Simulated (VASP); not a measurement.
# BP (Imm2) in VASP: notebook

Runs on BP. Level: LDA. Tasks: single point.

Program: VASP 6.6.1. These are calculated values, not measurements. Logs are shortened: lines on timing, memory, paths and dates and some standing lists are left out, and cuts for length are marked.

## (1) The cell of the first run

Symmetry: Imm2, No. 44, orthorhombic system. The conventional cell has a = 3.177 Å, b = 3.241 Å, c = 4.538 Å, α = 90.00°, β = 90.00°, γ = 90.00°. Within 2.6 Å of B (site symmetry mm2) lie 4 P at 1.95 to 1.98 Å. Within 2.6 Å of P (site symmetry mm2) lie 4 B at 1.95 to 1.98 Å.

## (2) Single point, LDA (strain -0.0200 x Voigt [0, 0, 0, 0, 1, 0])

File INCAR:

```
SYSTEM = BP
  PREC = Accurate
  ENCUT = 520
  EDIFF = 1E-6
  ISMEAR = 0
  SIGMA = 0.05
  LREAL = .False.
  LASPH = .True.
  NELM = 80
  ALGO = Normal
  ISIF = 2
  LWAVE = .False.
  LCHARG = .False.
  GGA = CA
  NBANDS = 11
```

File KPOINTS:

```
Automatic mesh
0
Gamma
  10 10 10
  0 0 0
```

File POSCAR:

```
BP
1.0
   -0.0226900000      2.2690000000      2.2690000000
    2.2463100000      0.0000000000      2.2463100000
    2.2690000000      2.2690000000     -0.0226900000
B P
1 1
Direct
    0.0000000000      0.0000000000      0.0000000000
    0.7500000000      0.7500000000      0.7500000000
```

Potentials or basis: VASP PAW LDA potentials, release 64 (B, P).

The run is started by

```
cat potpaw_LDA.64/B/POTCAR potpaw_LDA.64/P/POTCAR > POTCAR
mpirun -np 1 vasp_std > vasp.out
```

OUTCAR:

```text
SYSTEM = BP
   PREC = Accurate
   ENCUT = 520
   EDIFF = 1E-6
   ISMEAR = 0
   LREAL = .False.
   LASPH = .True.
   NELM = 80
   ISIF = 2
   GGA = CA

 ion  position               nearest neighbor table
   1  0.000  0.000  0.000-   2 1.95   2 1.95   2 1.98   2 1.98
   2  0.750  0.750  0.750-   1 1.95   1 1.95   1 1.98   1 1.98

  LATTYP: Found a body centered orthorhombic cell.
 ALAT       =     3.1767620673
 B/A-ratio  =     1.0202020202
 C/A-ratio  =     1.4284985479

  Lattice vectors:

 A1 = (   2.2690000000,  -2.2690000000,  -0.0226900000)
 A2 = (  -2.2690000000,  -2.2690000000,   0.0226900000)
 A3 = (   0.0226900000,   2.2690000000,  -2.2690000000)

Analysis of symmetry for initial positions (statically):
=====================================================================
 Subroutine PRICEL returns:
 Original cell was already a primitive cell.

 Routine SETGRP: Setting up the symmetry group for a
 body centered orthorhombic supercell.

 Subroutine GETGRP returns: Found  4 space group operations
 (whereof  4 operations were pure point group operations)
 out of a pool of  8 trial point group operations.

The static configuration has the point symmetry C_2v.

Analysis of symmetry for dynamics (positions and initial velocities):
=====================================================================
 Subroutine PRICEL returns:
 Original cell was already a primitive cell.

 Routine SETGRP: Setting up the symmetry group for a
 body centered orthorhombic supercell.

 Subroutine GETGRP returns: Found  4 space group operations
 (whereof  4 operations were pure point group operations)
 out of a pool of  8 trial point group operations.

The dynamic configuration has the point symmetry C_2v.

 Subroutine INISYM returns: Found  4 space group operations
 (whereof  4 operations are pure point group operations),
 and found     1 'primitive' translations

----------------------------------------------------------------------------------------

                                     Primitive cell

  volume of cell :      23.3609

  direct lattice vectors                    reciprocal lattice vectors
    -0.022690000  2.269000000  2.269000000    -0.218179597  0.220361393  0.218179597
     2.246310000  0.000000000  2.246310000     0.222587265 -0.220361393  0.222587265
     2.269000000  2.269000000 -0.022690000     0.218179597  0.220361393 -0.218179597

  length of vectors
     3.208930793  3.176762067  3.208930793     0.379161992  0.384251643  0.379161992

  position of ions in fractional coordinates (direct lattice)
     0.000000000  0.000000000  0.000000000
     0.750000000  0.750000000  0.750000000

  ion indices of the primitive-cell ions
   primitive index   ion index
                 1           1
                 2           2

----------------------------------------------------------------------------------------

 KPOINTS: Automatic mesh

Automatic generation of k-mesh.
 Grid dimensions read from file:
 generate k-points for:   10   10   10

 Generating k-lattice:

  Cartesian coordinates                     Fractional coordinates (reciprocal lattice)
    -0.021817960  0.022036139  0.021817960     0.100000000  0.000000000 -0.000000000
     0.022258727 -0.022036139  0.022258727    -0.000000000  0.100000000 -0.000000000
     0.021817960  0.022036139 -0.021817960    -0.000000000  0.000000000  0.100000000

  Length of vectors
     0.037916199  0.038425164  0.037916199

  Shift w.r.t. Gamma in fractional coordinates (k-lattice)
     0.000000000  0.000000000  0.000000000

 Subroutine IBZKPT returns following result:
 ===========================================

 Found    171 irreducible k-points:

 Following reciprocal coordinates:
            Coordinates               Weight
  0.000000  0.000000  0.000000      1.000000
  0.100000  0.000000 -0.000000      4.000000
  0.200000  0.000000 -0.000000      4.000000
  0.300000  0.000000 -0.000000      4.000000
  0.400000  0.000000 -0.000000      4.000000
  0.500000  0.000000  0.000000      2.000000
[... 16 lines left out ...]
 -0.400000  0.200000 -0.000000      8.000000
 -0.300000  0.200000 -0.000000      8.000000
 [... further k-points ...]
   k-points           NKPTS =    171   k-points in BZ     NKDIM =    171   number of bands    NBANDS=     11
   number of dos      NEDOS =    301   number of ions     NIONS =      2
   total plane-waves  NPLWV =  13824
   dimension x,y,z NGX =    24 NGY =   24 NGZ =   24
   dimension x,y,z NGXF=    48 NGYF=   48 NGZF=   48
   ions per type =               1   1
   NGX,Y,Z   is equivalent  to a cutoff of  12.43, 12.56, 12.43 a.u.
   NGXF,Y,Z  is equivalent  to a cutoff of  24.87, 25.12, 24.87 a.u.
 SYSTEM =  BP
   PREC   = accura    normal or accurate (medium, high low for compatibility)
   ISTART =      0    job   : 0-new  1-cont  2-samecut
   ICHARG =      2    charge: 1-file 2-atom 10-const
   ISPIN  =      1    spin polarized calculation?
   LNONCOLLINEAR =      F non collinear calculations
   LSORBIT =      F    spin-orbit coupling
   LASPH  =      T    aspherical Exc in radial PAW
   ENCUT  =  520.0 eV  38.22 Ry    6.18 a.u.   5.97  5.91  5.97*2*pi/ulx,y,z
   NELM   =     80;   NELMIN=  2; NELMDL= -5     # of ELM steps
   EDIFF  = 0.1E-05   stopping-criterion for ELM
   LREAL  =      F    real-space projection
   EDIFFG = 0.1E-04   stopping-criterion for IOM
   NSW    =      0    number of steps for IOM
   IBRION =     -1    ionic relax: 0-MD 1-quasi-New 2-CG
   NFREE  =      0    steps in history (QN), initial steepest desc. (CG)
   ISIF   =      2    stress and relaxation
   ISYM   =      2    0-nonsym 1-usesym 2-fastsym
   POTIM  = 0.5000    time-step for ionic-motion
   TEBEG  =    0.0;   TEEND  =   0.0 temperature during run
   PSTRESS=    0.0 pullay stress
   NELECT =       8.0000    total number of electrons
   NUPDOWN=      -1.0000    fix difference up-down
   EMIN   =  10.00;   EMAX   =-10.00  energy-range for DOS
   EFERMI =   0.00;   METHOD = LEGACY
   ISMEAR =     0;   SIGMA  =   0.05  broadening in eV -4-tet -1-fermi 0-gaus
   EFERMI_NEDOS =   21; number of points for ismear=-14 and -15
   IALGO  =     38    algorithm
   IMIX   =      4    mixing-type and parameters
     AMIX     =   0.40;   BMIX     =  1.00
     AMIX_MAG =   1.60;   BMIX_MAG =  1.00
  volume/ion in A,a.u.               =      11.68        78.82
  Fermi-wavevector in a.u.,A,eV,Ry     =   1.145359  2.164414 17.848752  1.311846
  Thomas-Fermi vector in A             =   2.282047
   LORBIT       =      0    0 simple, 1 ext, 2 COOP (PROOUT), +10 PAW based schemes
   GGA     = CA    functional components
   LHFCALC =     F    Hartree Fock is set to
   AEXX    =    0.0000 exact exchange contribution
   IVDW    =     0    specifies the selected vdW correction
   LEPSILON=     F    determine dielectric tensor
   LRPA    =     F    only Hartree local field effects (RPA)
 non-spin polarized calculation
 Gauss-broadening in eV      SIGMA  =   0.05
  energy-cutoff  :      520.00
  volume of cell :       23.36
 maximum number of plane-waves:       640
   NGX = 11   NGY = 11   NGZ = 11

 number of electron       8.0000000 magnetization

 Free energy of the ion-electron system (eV)
  ---------------------------------------------------
  ext. energy  EPLUGINS =         0.00000000
  ---------------------------------------------------
  free energy    TOTEN  =       -14.38138178 eV

  energy without entropy =      -14.38138178  energy(sigma->0) =      -14.38138178

 E-fermi :   7.6526     XC(G=0): -11.0883

 val. band max:        7.4339951057   @ k =   0.0000   0.0000   0.0000
 cond. band min:       8.5684620711   @ k =   0.4000   0.0000   0.4000
 fundamental gap:      1.1344669653
 Fermi energy:         7.6525926832

 k-point     1 :       0.0000    0.0000    0.0000
  band No.  band energies     occupation
      1      -7.9849      2.00000
      2       7.3832      2.00000
      3       7.4021      2.00000
      4       7.4340      2.00000
      5      10.5824      0.00000
      6      10.7664      0.00000
      7      10.9927      0.00000
      8      14.7987      0.00000
      9      18.6713      0.00000
     10      19.5893      0.00000
     11      19.5953      0.00000

 k-point     2 :       0.1000    0.0000   -0.0000
  band No.  band energies     occupation
      1      -7.8079      2.00000
      2       6.0525      2.00000
      3       7.1162      2.00000
      4       7.1550      2.00000
      5      11.0376      0.00000
      6      11.2456      0.00000
      7      11.3761      0.00000
      8      15.2746      0.00000
      9      18.8592      0.00000
     10      18.9407      0.00000
     11      19.2261      0.00000

 k-point     3 :       0.2000    0.0000   -0.0000
  band No.  band energies     occupation
      1      -7.2839      2.00000
      2       3.7097      2.00000
      3       6.5855      2.00000
      4       6.6139      2.00000
      5      11.4631      0.00000
      6      11.8270      0.00000
      7      12.0581      0.00000
      8      16.3767      0.00000
      9      18.2290      0.00000
     10      18.3835      0.00000
     11      20.1289      0.00000

 k-point     4 :       0.3000    0.0000   -0.0000
  band No.  band energies     occupation
      1      -6.4434      2.00000
      2       1.3734      2.00000
      3       6.1216      2.00000
      4       6.1322      2.00000
      5      11.4388      0.00000
      6      12.1519      0.00000
      7      12.3751      0.00000
      8      17.2339      0.00000
      9      18.7324      0.00000
     10      18.9704      0.00000
     11      20.4628      0.00000
[... 239 lines left out ...]
 k-point    22 :       0.5000    0.2000    0.0000
  band No.  band energies     occupation
      1      -4.4920      2.00000
      2      -0.6104      2.00000
      3       3.3505      2.00000
      4       4.6189      2.00000
      5      10.3625      0.00000
      6      14.4099      0.00000
      7      14.5871      0.00000
      8      15.5258      0.00000
      9      19.9658      0.00000
     10      21.9155      0.00000
     11      23.9081      0.00000

 k-point    23 :      -0.4000    0.2000   -0.0000
  band No.  band energies     occupation
      1      -4.2517      2.00000
      2      -0.9411      2.00000
      3       2.9321      2.00000
      4       4.9571      2.00000
      5      10.7114      0.00000
      6      14.0163      0.00000
      7      14.5059      0.00000
      8      17.4966      0.00000
      9      18.6773      0.00000
     10      19.6845      0.00000
     11      24.0972      0.00000

 k-point    24 :      -0.3000    0.2000   -0.0000
  band No.  band energies     occupation
      1      -5.1438      2.00000
      2       0.4248      2.00000
      3       2.8210      2.00000
      4       5.5156      2.00000
      5      11.2698      0.00000
      6      13.4986      0.00000
      7      14.3850      0.00000
      8      16.5474      0.00000
      9      17.7246      0.00000
     10      19.9744      0.00000
     11      24.2999      0.00000

 [... further k-points ...]
[... 5 lines left out ...]
  --------------------------------------------------------------------------------------
  -------------------------------------------------------------------------------------
  Total       -0.7602247     -0.7708005     -0.7602247     -0.0000000      0.0000000      0.5839216
  in kB      -52.1389764    -52.8643042    -52.1389764     -0.0000000      0.0000000     40.0474720
  external PRESSURE =     -52.3807523 kB  Pullay stress =       0.0000000 kB

 VOLUME and BASIS-vectors are now :
 -----------------------------------------------------------------------------
  energy-cutoff  :      520.00
  volume of cell :       23.36
      direct lattice vectors                 reciprocal lattice vectors
    -0.022690000  2.269000000  2.269000000    -0.218179597  0.220361393  0.218179597
     2.246310000  0.000000000  2.246310000     0.222587265 -0.220361393  0.222587265
     2.269000000  2.269000000 -0.022690000     0.218179597  0.220361393 -0.218179597

 POSITION                                       TOTAL-FORCE (eV/Angst)
 -----------------------------------------------------------------------------------
      0.00000      0.00000      0.00000         0.000000      0.134037      0.000000
      3.36946      3.40350      3.36946        -0.000000     -0.134037     -0.000000
 -----------------------------------------------------------------------------------
    total drift:                                0.000000     -0.000083      0.000000

  FREE ENERGIE OF THE ION-ELECTRON SYSTEM (eV)
  ---------------------------------------------------
  free  energy   TOTEN  =       -14.3813817773 eV

  energy  without entropy=      -14.3813817773  energy(sigma->0) =      -14.38138178
```

Run time: 9.3 s. Hardware: 1 thread of Intel Xeon 6975P-C (Granite Rapids), shared host; peak memory 0.15 GiB.

What came out:

```
Free energy            : -14.3814 eV
Pressure               : -5.2 GPa
Largest force          : 0.134 eV/Å
Band gap on the k mesh : 1.13 eV, indirect (least direct gap 3.15 eV)
```

Forces on the atoms (eV/Å):
```
B    0.000  0.134  0.000
P    0.000 -0.134  0.000
```

Caveat: the cell differs from its parent crystal (strain -0.0200 x Voigt [0, 0, 0, 0, 1, 0]). A k mesh can miss the band edges.

## (3) Single point, LDA (strain +0.0150 x Voigt [0, 0, 0, 0, 1, 0])

File INCAR:

```
PREC     = Accurate       # precision mode
ENCUT    = 520            # plane-wave cutoff, eV
EDIFF    = 1E-7           # SCF threshold, eV
ISMEAR   = 0              # smearing method
SIGMA    = 0.05           # smearing width, eV
LREAL    = F              # projectors in reciprocal space
LASPH    = T              # aspherical terms in the spheres
NELM     = 100            # most SCF steps
ALGO     = Normal         # electronic algorithm
ISIF     = 2              # what is computed and relaxed
LWAVE    = F              # write WAVECAR
LCHARG   = F              # write CHGCAR
NBANDS   = 11             # bands
```

File KPOINTS:

```
Automatic mesh
0
Gamma
  10 10 10
```

File POSCAR:

```
BP
1.0
    0.0170175000      2.2690000000      2.2690000000
    2.2860175000      0.0000000000      2.2860175000
    2.2690000000      2.2690000000      0.0170175000
B P
1 1
Direct
    0.0000000000      0.0000000000      0.0000000000
    0.7500000000      0.7500000000      0.7500000000
```

Potentials or basis: VASP PAW LDA potentials, release 64 (B, P).

The run is started by

```
cat potpaw_LDA.64/B/POTCAR potpaw_LDA.64/P/POTCAR > POTCAR
mpirun -np 1 vasp_std > vasp.out
```

Wall time 11 s (1 thread of Intel Xeon 6975P-C (Granite Rapids), shared host); peak memory 0.15 GiB.

The run converged. Its results:

| Item | Value |
| --- | --- |
| Free energy | -14.3839 eV |
| Pressure | -5.3 GPa |
| Largest force | 0.100 eV/Å |
| Band gap on the k mesh | 1.15 eV, indirect (least direct gap 3.21 eV) |

Forces on the atoms (eV/Å):
```
B    0.000 -0.100  0.000
P    0.000  0.100  0.000
```

Stress tensor (GPa, compression positive):
```
-5.26  0.00 -3.00
 0.00 -5.30  0.00
-3.00  0.00 -5.26
```

Levels at points of the mesh, in eV from the valence-band top:
```
           k point  band 1  band 2  band 3  band 4  band 5  band 6  band 7  band 8
(0.00, 0.00, 0.00)  -15.41   -0.04   -0.02    0.00    3.21    3.35    3.51    7.36
(0.50, 0.00, 0.00)  -12.01   -9.03   -1.82   -1.81    3.66    4.54    4.71    9.85
(0.00, 0.50, 0.00)  -12.14   -9.03   -1.72   -1.71    3.86    4.62    4.78    9.95
(0.50, 0.50, 0.00)  -10.58   -8.51   -4.13   -4.12    1.28    1.53   11.96   11.97
(0.50, 0.00, 0.50)  -10.58   -8.50   -4.23   -4.01    1.22    1.60   11.93   12.03
```

Caveat: the cell differs from its parent crystal (strain +0.0150 x Voigt [0, 0, 0, 0, 1, 0]).

[end of part 1 of 2]
